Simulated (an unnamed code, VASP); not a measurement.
## One calculation of CsI, two programs

File INCAR:

```
SYSTEM = CsI
ALGO = Normal
EDIFF = 1E-6
ENCUT = 500
GGA = PE
GGA_COMPAT = .False.
ISIF = 2
ISMEAR = 0
LASPH = .True.
LCHARG = .True.
LELF = .True.
LREAL = .False.
LVHAR = .True.
LWAVE = .False.
NBANDS = 15
NELM = 120
PREC = Accurate
SIGMA = 0.02
```

The input KPOINTS:

```
k-points
0
Gamma
  6 6 6
  0 0 0
```

The input POSCAR:

```
CsI
1.0
    0.0000000000      3.8471663390      3.8471663390
    3.8471663390      0.0000000000      3.8471663390
    3.8471663390      3.8471663390      0.0000000000
Cs I
1 1
Direct
    0.0000000000      0.0000000000      0.0000000000
    0.5000000000      0.5000000000      0.5000000000
```

Input for the unnamed code:

```yaml
crystal:
  lattice:
    - [0.0, 3.847166339, 3.847166339]
    - [3.847166339, 0.0, 3.847166339]
    - [3.847166339, 3.847166339, 0.0]
  atoms:
    - { symbol: Cs, position: [0.0, 0.0, 0.0] }
    - { symbol: I, position: [0.5, 0.5, 0.5] }
basis:
  ecutwfc: 420
kpoints:
  mp_grid: { grid: [6, 6, 6] }
hamiltonian:
  xc: pbe
scf:
  occupations: { method: gaussian, width: 0.02 }
output:
  forces: true
  stress: true
  eigenvalues: true
```

Alike in both runs: task single point; functional PBE; k mesh 6 × 6 × 6; occupations gaussian, width 0.02 eV; no spin polarisation.

|  | VASP | unnamed code |
| --- | --- | --- |
| version | VASP 6.6.1 | unnamed code |
| potentials or method | VASP PAW PBE potentials, release 64 (Cs_sv, I), cutoff 500 eV | scalar-relativistic, plane waves, PAW |
| valence electrons in the cell | 16 | 26 |

The unnamed code gave:

| Property | Result |
| --- | --- |
| gap on the k mesh at the Fermi level (eV) | 4.00 |
| least direct gap on the mesh (eV) | 4.00 |
| pressure (GPa) | 0.6 |

Which values does VASP return?

gap on the k mesh at the Fermi level (eV): 3.99; least direct gap on the mesh (eV): 3.99; pressure (GPa): 0.6.

With one functional, cell and mesh, what is left measures potentials, basis and numerics. VASP's potentials hold 16 valence electrons a cell and the unnamed code's 26, so a difference there can come from the potentials and not from the codes.

Spin-orbit coupling is off throughout.

Cost of the runs:

- unnamed code: 2.5 s of wall time on 1 thread (processor not recorded), started by `dft run input.yaml --threads 1 --pin off --max-ram 2560MiB --backend cpu --events-out ev --progress --plain --runs-dir out`.

Each run was timed once on a shared host, so it is rough. A time includes anything else that the run computed. The unnamed code was a development build.
